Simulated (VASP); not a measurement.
# C (Im-3m) in VASP: notebook

C is run at these levels: PBE; tasks: single point, relaxation of cell and atoms.

All numbers are computed with VASP 6.6.1; they aren't measurements. Logs are shortened: lines on timing, memory, paths and dates and some standing lists are left out, and cuts for length are marked.

## (1) The cell of the first run

It takes space group Im-3m (No. 229, cubic). The conventional cell has a = 3.319 Å, b = 3.319 Å, c = 3.319 Å, α = 90.00°, β = 90.00°, γ = 90.00°. Within 2.2 Å of C (site symmetry 4/mmm) lie 4 C at 1.66 Å.

The cell was built from a structure type or drawn by symmetry, and may not be a known phase.

## (2) Single point, PBE

INCAR

```
PREC     = Accurate       # precision mode
ENCUT    = 600            # plane-wave cutoff, eV
EDIFF    = 1E-6           # SCF threshold, eV
ISMEAR   = 0              # smearing method
SIGMA    = 0.1            # smearing width, eV
LREAL    = False          # projectors in reciprocal space
LASPH    = True           # aspherical terms in the spheres
NELM     = 120            # most SCF steps
ALGO     = Normal         # electronic algorithm
ISIF     = 2              # what is computed and relaxed
LWAVE    = False          # write WAVECAR
LCHARG   = False          # write CHGCAR
GGA      = PE             # functional
NBANDS   = 13             # bands
GGA_COMPAT= False
```

KPOINTS

```
Automatic mesh
0
Gamma
  8 8 8
```

POSCAR

```
C
1.0
   -1.6596821745      1.6596821745      1.6596821745
    1.6596821745     -1.6596821745      1.6596821745
    1.6596821745      1.6596821745     -1.6596821745
C
3
Direct
    0.5000000000      0.0000000000      0.5000000000
    0.5000000000      0.5000000000      0.0000000000
    0.0000000000      0.5000000000      0.5000000000
```

Potentials or basis: VASP PAW PBE potentials, release 64 (C).

Run with:

```console
> cat potpaw_PBE.64/C/POTCAR > POTCAR
> mpirun -np 1 vasp_std > vasp.out
```

OUTCAR:

```text
PREC = Accurate
   ENCUT = 600
   EDIFF = 1E-6
   ISMEAR = 0
   LREAL = False
   LASPH = True
   NELM = 120
   ISIF = 2
   GGA = PE

 ion  position               nearest neighbor table
   1  0.500  0.000  0.500-   2 1.66   3 1.66   2 1.66   3 1.66
   2  0.500  0.500  0.000-   1 1.66   3 1.66   1 1.66   3 1.66
   3  0.000  0.500  0.500-   1 1.66   2 1.66   2 1.66   1 1.66

  LATTYP: Found a body centered cubic cell.
 ALAT       =     3.3193643490

  Lattice vectors:

 A1 = (  -1.6596821745,   1.6596821745,   1.6596821745)
 A2 = (   1.6596821745,  -1.6596821745,   1.6596821745)
 A3 = (   1.6596821745,   1.6596821745,  -1.6596821745)

Analysis of symmetry for initial positions (statically):
=====================================================================
 Subroutine PRICEL returns:
 Original cell was already a primitive cell.

 Routine SETGRP: Setting up the symmetry group for a
 body centered cubic supercell.

 Subroutine GETGRP returns: Found 48 space group operations
 (whereof 48 operations were pure point group operations)
 out of a pool of 48 trial point group operations.

The static configuration has the point symmetry O_h .

Analysis of symmetry for dynamics (positions and initial velocities):
=====================================================================
 Subroutine PRICEL returns:
 Original cell was already a primitive cell.

 Routine SETGRP: Setting up the symmetry group for a
 body centered cubic supercell.

 Subroutine GETGRP returns: Found 48 space group operations
 (whereof 48 operations were pure point group operations)
 out of a pool of 48 trial point group operations.

The dynamic configuration has the point symmetry O_h .

 Subroutine INISYM returns: Found 48 space group operations
 (whereof 48 operations are pure point group operations),
 and found     1 'primitive' translations

----------------------------------------------------------------------------------------

                                     Primitive cell

  volume of cell :      18.2867

  direct lattice vectors                    reciprocal lattice vectors
    -1.659682175  1.659682175  1.659682175     0.000000000  0.301262499  0.301262499
     1.659682175 -1.659682175  1.659682175     0.301262499  0.000000000  0.301262499
     1.659682175  1.659682175 -1.659682175     0.301262499  0.301262499  0.000000000

  length of vectors
     2.874653851  2.874653851  2.874653851     0.426049512  0.426049512  0.426049512

  position of ions in fractional coordinates (direct lattice)
[... 87 lines left out ...]
   ISIF   =      2    stress and relaxation
   ISYM   =      2    0-nonsym 1-usesym 2-fastsym
   POTIM  = 0.5000    time-step for ionic-motion
   TEBEG  =    0.0;   TEEND  =   0.0 temperature during run
   PSTRESS=    0.0 pullay stress
   NELECT =      12.0000    total number of electrons
   NUPDOWN=      -1.0000    fix difference up-down
   EMIN   =  10.00;   EMAX   =-10.00  energy-range for DOS
   EFERMI =   0.00;   METHOD = LEGACY
   ISMEAR =     0;   SIGMA  =   0.10  broadening in eV -4-tet -1-fermi 0-gaus
   EFERMI_NEDOS =   21; number of points for ismear=-14 and -15
   IALGO  =     38    algorithm
   IMIX   =      4    mixing-type and parameters
     AMIX     =   0.40;   BMIX     =  1.00
     AMIX_MAG =   1.60;   BMIX_MAG =  1.00
  volume/ion in A,a.u.               =       6.10        41.13
  Fermi-wavevector in a.u.,A,eV,Ry     =   1.422625  2.688371 27.536298  2.023861
  Thomas-Fermi vector in A             =   2.543309
   LORBIT       =      0    0 simple, 1 ext, 2 COOP (PROOUT), +10 PAW based schemes
   GGA     = PE    functional components
   LHFCALC =     F    Hartree Fock is set to
   AEXX    =    0.0000 exact exchange contribution
   IVDW    =     0    specifies the selected vdW correction
   LEPSILON=     F    determine dielectric tensor
   LRPA    =     F    only Hartree local field effects (RPA)
 non-spin polarized calculation
 Gauss-broadening in eV      SIGMA  =   0.10
  energy-cutoff  :      600.00
  volume of cell :       18.29
 maximum number of plane-waves:       622
   NGX = 11   NGY = 11   NGZ = 11

 number of electron      12.0000001 magnetization

 Free energy of the ion-electron system (eV)
  ---------------------------------------------------
  ext. energy  EPLUGINS =         0.00000000
  ---------------------------------------------------
  free energy    TOTEN  =       -18.04012846 eV

  energy without entropy =      -18.03280863  energy(sigma->0) =      -18.03646854

 E-fermi :   9.7070     XC(G=0): -13.2788

 val. band max:        9.6741371181   @ k =  -0.1250   0.1250   0.1250
 cond. band min:       9.7287779375   @ k =   0.1250   0.0000   0.0000
 fundamental gap:      0.0546408194
 Fermi energy:         9.7069885836

 k-point     1 :       0.0000    0.0000    0.0000
  band No.  band energies     occupation
      1     -11.8982      2.00000
      2       3.2038      2.00000
      3       3.2038      2.00000
      4       3.2038      2.00000
      5       9.7777      0.31758
      6       9.7777      0.31758
      7      10.2120      0.00000
      8      10.2120      0.00000
      9      10.2120      0.00000
     10      20.8676      0.00000
     11      20.8676      0.00000
     12      20.8676      0.00000
     13      22.5399      0.00000
[... 354 lines left out ...]
  band No.  band energies     occupation
      1      -7.6757      2.00000
      2      -2.7507      2.00000
      3      -0.0192      2.00000
      4       0.5450      2.00000
      5       3.9801      2.00000
      6      10.1640      0.00000
      7      10.8622      0.00000
      8      11.7253      0.00000
      9      13.6493      0.00000
     10      19.9577      0.00000
     11      24.5204      0.00000
     12      25.1573      0.00000
     13      26.7196      0.00000

 [... further k-points ...]
[... 5 lines left out ...]
  --------------------------------------------------------------------------------------
  -------------------------------------------------------------------------------------
  Total       -0.0107268     -0.0107268     -0.0107268      0.0000000      0.0000000     -0.0000000
  in kB       -0.9398261     -0.9398261     -0.9398261      0.0000000      0.0000000     -0.0000000
  external PRESSURE =      -0.9398261 kB  Pullay stress =       0.0000000 kB

 VOLUME and BASIS-vectors are now :
 -----------------------------------------------------------------------------
  energy-cutoff  :      600.00
  volume of cell :       18.29
      direct lattice vectors                 reciprocal lattice vectors
    -1.659682175  1.659682175  1.659682175     0.000000000  0.301262499  0.301262499
     1.659682175 -1.659682175  1.659682175     0.301262499  0.000000000  0.301262499
     1.659682175  1.659682175 -1.659682175     0.301262499  0.301262499  0.000000000

 POSITION                                       TOTAL-FORCE (eV/Angst)
 -----------------------------------------------------------------------------------
      0.00000      1.65968      0.00000         0.000000     -0.000000     -0.000000
      0.00000      0.00000      1.65968        -0.000000     -0.000000     -0.000000
      1.65968      0.00000      0.00000         0.000000      0.000000      0.000000
 -----------------------------------------------------------------------------------
    total drift:                               -0.000000     -0.000000      0.000000

  FREE ENERGIE OF THE ION-ELECTRON SYSTEM (eV)
  ---------------------------------------------------
  free  energy   TOTEN  =       -18.0401284566 eV

  energy  without entropy=      -18.0328086273  energy(sigma->0) =      -18.03646854
```

OSZICAR:

```text
N       E                     dE             d eps       ncg     rms          rms(c)
DAV:   1     0.175760110287E+02    0.17576E+02   -0.71382E+03   754   0.990E+02
DAV:   2    -0.171459910406E+02   -0.34722E+02   -0.32332E+02   977   0.164E+02
DAV:   3    -0.182689158504E+02   -0.11229E+01   -0.11130E+01   974   0.241E+01
DAV:   4    -0.182731782875E+02   -0.42624E-02   -0.42615E-02   834   0.178E+00
DAV:   5    -0.182731948815E+02   -0.16594E-04   -0.16594E-04   962   0.927E-02    0.398E+00
DAV:   6    -0.180969978984E+02    0.17620E+00   -0.12416E-01   839   0.211E+00    0.232E+00
DAV:   7    -0.180396650464E+02    0.57333E-01   -0.13982E-01   889   0.230E+00    0.419E-01
DAV:   8    -0.180401150679E+02   -0.45002E-03   -0.29617E-03   904   0.422E-01    0.324E-02
DAV:   9    -0.180401239233E+02   -0.88554E-05   -0.12006E-05   909   0.291E-02    0.195E-02
DAV:  10    -0.180401287145E+02   -0.47912E-05   -0.26720E-06   874   0.150E-02    0.305E-03
DAV:  11    -0.180401284566E+02    0.25791E-06   -0.25976E-08   462   0.114E-03
   1 F= -.18040128E+02 E0= -.18036469E+02  d E =-.731983E-02
```

stdout:

```text
POSCAR found type information on POSCAR C
 POSCAR found :  1 types and       3 ions
 scaLAPACK will be used
 LDA part: xc-table for (Slater+PW92), standard interpolation
 POSCAR, INCAR and KPOINTS ok, starting setup
 FFT: planning ... GRIDC
 FFT: planning ... GRID_SOFT
 FFT: planning ... GRID
 WAVECAR not read
 entering main loop
```

It took 9.9 s on 1 thread of Intel Xeon 8259CL, shared host; peak memory 0.13 GiB.

Results:

```
Free energy            : -18.0401 eV
Pressure               : -0.1 GPa
Band gap on the k mesh : zero (bands 6 and 7 overlap by 2.71 eV)
```

## (3) Relaxation of cell and atoms, PBE

This run uses another cell than the first one, of 4.68 Å³/atom.

INCAR

```
SYSTEM = C
PREC = Accurate ; ENCUT = 600
EDIFF = 1E-7 ; ISMEAR = 0
SIGMA = 0.1 ; LREAL = .FALSE.
LASPH = .TRUE. ; NELM = 120
ALGO = Normal ; ISIF = 3
LWAVE = .FALSE. ; LCHARG = .FALSE.
GGA = PE ; IBRION = 2
NSW = 90 ; EDIFFG = -0.04
GGA_COMPAT = .FALSE. ; NELMIN = 4
```

KPOINTS

```
Automatic mesh
0
G
  8 8 8
  0 0 0
```

POSCAR

```
C
1.0
   -1.5200000000      1.5200000000      1.5200000000
    1.5200000000     -1.5200000000      1.5200000000
    1.5200000000      1.5200000000     -1.5200000000
C
3
Direct
    0.5000000000      0.0000000000      0.5000000000
    0.5000000000      0.5000000000      0.0000000000
    0.0000000000      0.5000000000      0.5000000000
```

Potentials or basis: VASP PAW PBE potentials, release 64 (C).

Run with:

```console
> cat potpaw_PBE.64/C/POTCAR > POTCAR
> mpirun -np 1 vasp_std > vasp.out
```

It took 25 s on 1 thread of Intel Xeon 8259CL, shared host; peak memory 0.13 GiB.

Results (log left out):

```
Free energy                           : -18.0325 eV
Relaxed volume                        : 6.10 Å³/atom
Relaxed cell                          : a = 2.876 Å, b = 2.876 Å, c = 2.876 Å, α = 109.47°, β = 109.47°, γ = 109.47°
Space group after relaxing (to 0.1 Å) : Im-3m (No. 229)
Energy gained by relaxing             : 455.5 meV/atom
Ionic steps                           : 4
Pressure after relaxing               : -0.2 GPa
Band gap on the k mesh                : zero (bands 6 and 7 overlap by 2.71 eV)
```

Step by step:
| step | energy change (eV) | largest force (eV/Å) | pressure (GPa) | volume (Å³) |
| --- | --- | --- | --- | --- |
| 1 | 0.0000 | 0.0000 | 129.24 | 14.05 |
| 2 | -0.6495 | 0.0000 | -36.92 | 23.21 |
| 3 | -1.3661 | 0.0000 | -1.41 | 18.41 |
| 4 | -1.3666 | 0.0000 | -0.16 | 18.31 |

Final structure:
```xyz
3
Lattice="-1.6604 1.6604 1.6604 1.6604 -1.6604 1.6604 1.6604 1.6604 -1.6604" Properties=species:S:1:pos:R:3 pbc="T T T"
C     0.0000    1.6604    0.0000
C     0.0000    0.0000    1.6604
C     1.6604    0.0000    0.0000
```

Levels at points of the mesh, in eV from the Fermi level:
```tsv
k point	band 4	band 5	band 6	band 7	band 8	band 9
(0.00, 0.00, 0.00)	-6.50	0.06	0.06	0.50	0.50	0.50
(0.50, 0.00, 0.00)	-6.88	-3.43	-1.95	0.31	5.44	6.32
(0.50, 0.50, 0.50)	-11.19	-11.19	-2.82	3.77	3.77	3.77
```

Caveat: the k points lie up to 0.33 Å⁻¹ apart in the final cell, too coarse for converged energies and pressures of a metal; the volume moved by over 15 % at a fixed basis, so the end points are rough.
